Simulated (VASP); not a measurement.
Sn: relaxation of cell and atoms with PBE

Sn:

```
CELL_PARAMETERS angstrom
0.00000 2.27120 2.27120
2.27120 0.00000 2.27120
2.27120 2.27120 0.00000
ATOMIC_POSITIONS crystal
Sn 0.87500 0.87500 0.87500
Sn 0.12500 0.12500 0.12500
```

This isn't the form of Sn at room conditions, which is tetragonal (white tin).

- Program: VASP 6.6.1
- Task: relaxation of cell and atoms
- Functional: PBE
- Potentials or basis: VASP PAW PBE potentials, release 64 (Sn_d)
- Cutoff: 600 eV
- k mesh: 14 × 14 × 14
- Occupations: fermi-dirac, width 0.1 eV
- Spin: no spin polarisation
- Target pressure: 370 GPa
- Dipole correction: no
- Further INCAR settings: ALGO = Normal; EDIFF = 1e-06; IBRION = 2; EDIFFG = -0.005; NSW = 60; ISIF = 3

```
Relaxed volume                                             : 13.62 Å³/atom
Relaxed cell                                               : a = 3.378 Å, b = 3.378 Å, c = 3.378 Å, α = 60.00°, β = 60.00°, γ = 60.00°
Space group after relaxing (to 0.1 Å)                      : Fd-3m (No. 227)
Energy change on relaxing (the run minimises the enthalpy) : -5637.6 meV/atom
Ionic steps                                                : 6
Pressure after relaxing                                    : 370.0 GPa
Band gap on the k mesh                                     : zero (bands 14 and 15 overlap by 2.43 eV)
```

The path:
| step | energy change (eV) | largest force (eV/Å) | pressure (GPa) | volume (Å³) |
| --- | --- | --- | --- | --- |
| 1 | 0.0000 | 0.0000 | 598.18 | 23.43 |
| 2 | -28.6002 | 0.0000 | -22.96 | 137.78 |
| 3 | -14.7277 | 0.0000 | 304.05 | 28.89 |
| 4 | -11.5912 | 0.0000 | 363.89 | 27.38 |
| 5 | -11.2750 | 0.0000 | 370.14 | 27.25 |
| 6 | -11.2751 | 0.0000 | 370.02 | 27.25 |

Final structure:
```
Sn
1.0
     0.00000    2.38831    2.38831
     2.38831    0.00000    2.38831
     2.38831    2.38831    0.00000
Sn
2
Direct
  0.87500 0.87500 0.87500
  0.12500 0.12500 0.12500
```

Levels at points of the mesh, in eV from the Fermi level:
```
           k point  band 11  band 12  band 13  band 14  band 15  band 16  band 17  band 18
(0.00, 0.00, 0.00)   -20.21     1.95     1.95     1.95     2.55     2.55     2.55     5.18
(0.50, 0.00, 0.00)   -14.73   -13.20    -2.19    -2.19     2.78     3.62     3.62     4.43
(0.50, 0.50, 0.00)   -12.32   -12.32    -6.65    -6.65    -0.43    -0.43    14.10    14.32
```

Run time: 5 min on 1 thread of Oxide Virtual Turin-like Processor (shared host), peak memory 0.16 GiB.

Caveat: the cell is relaxed towards a set pressure, so the run minimises the enthalpy, not the energy; the volume moved by over 15 % at a fixed basis, so the end points are rough; spin-orbit coupling is left out, which moves the levels of the heavy elements.
